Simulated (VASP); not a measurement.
Wanted: the native input for a VASP 6.6.1 run.

```
Task                   : relaxation of cell and atoms
Functional             : PBE
Potentials or basis    : VASP PAW PBE potentials, release 64 (H, Mo_sv)
Cutoff                 : 500 eV
k mesh                 : 3 × 3 × 3
Occupations            : gaussian, width 0.15 eV
Spin                   : no spin polarisation
Dipole correction      : no
Further INCAR settings : ALGO = Normal; EDIFF = 1e-07; IBRION = 2; EDIFFG = -0.08; NSW = 36; ISIF = 3
```

The structure of MoH3 lies in POSCAR:

```
MoH3
1.0
    4.1322462200      0.0000000000      0.0000000000
    0.0000000000      4.1322462200      0.0000000000
    0.0000000000      0.0000000000      4.1322462200
H Mo
6 2
Direct
    0.0000000000      0.5000000000      0.7500000000
    0.0000000000      0.5000000000      0.2500000000
    0.2500000000      0.0000000000      0.5000000000
    0.7500000000      0.0000000000      0.5000000000
    0.5000000000      0.2500000000      0.0000000000
    0.5000000000      0.7500000000      0.0000000000
    0.5000000000      0.5000000000      0.5000000000
    0.0000000000      0.0000000000      0.0000000000
```

The input as run:

INCAR

```
ALGO     = Normal         # electronic algorithm
EDIFF    = 1E-7           # SCF threshold, eV
EDIFFG   = -0.08          # ionic threshold
ENCUT    = 500            # plane-wave cutoff, eV
GGA      = PE             # functional
GGA_COMPAT= F            
IBRION   = 2              # ionic algorithm
ISIF     = 3              # what is computed and relaxed
ISMEAR   = 0              # smearing method
LASPH    = T              # aspherical terms in the spheres
LCHARG   = F              # write CHGCAR
LREAL    = F              # projectors in reciprocal space
LWAVE    = F              # write WAVECAR
NELM     = 120            # most SCF steps
NELMIN   = 4            
NSW      = 36             # ionic steps
PREC     = Accurate       # precision mode
SIGMA    = 0.15           # smearing width, eV
```

KPOINTS

```
k-points
0
Gamma
  3 3 3
```

Potentials or basis: VASP PAW PBE potentials, release 64 (H, Mo_sv).

Launch:

```sh
$ cat potpaw_PBE.64/H/POTCAR potpaw_PBE.64/Mo_sv/POTCAR > POTCAR
$ mpirun -np 1 vasp_std > vasp.out
```

Results of the run:

| Property | Result |
| --- | --- |
| Relaxed volume | 5.88 Å³/atom |
| Relaxed cell | a = 3.609 Å, b = 3.609 Å, c = 3.609 Å, α = 90.00°, β = 90.00°, γ = 90.00° |
| Space group after relaxing (to 0.1 Å) | Pm-3n (No. 223) |
| Energy gained by relaxing | 455.0 meV/atom |
| Ionic steps | 4 |
| Pressure after relaxing | 0.4 GPa |
| Band gap on the k mesh | zero (bands 17 and 18 overlap by 0.67 eV) |

Caveat: the k points lie up to 0.58 Å⁻¹ apart in the final cell, too coarse for converged energies and pressures of a metal; the volume moved by over 15 % at a fixed basis, so the end points are rough.

Run time: 70 s on 1 thread of Intel Xeon 8481C (shared host), peak memory 0.17 GiB.
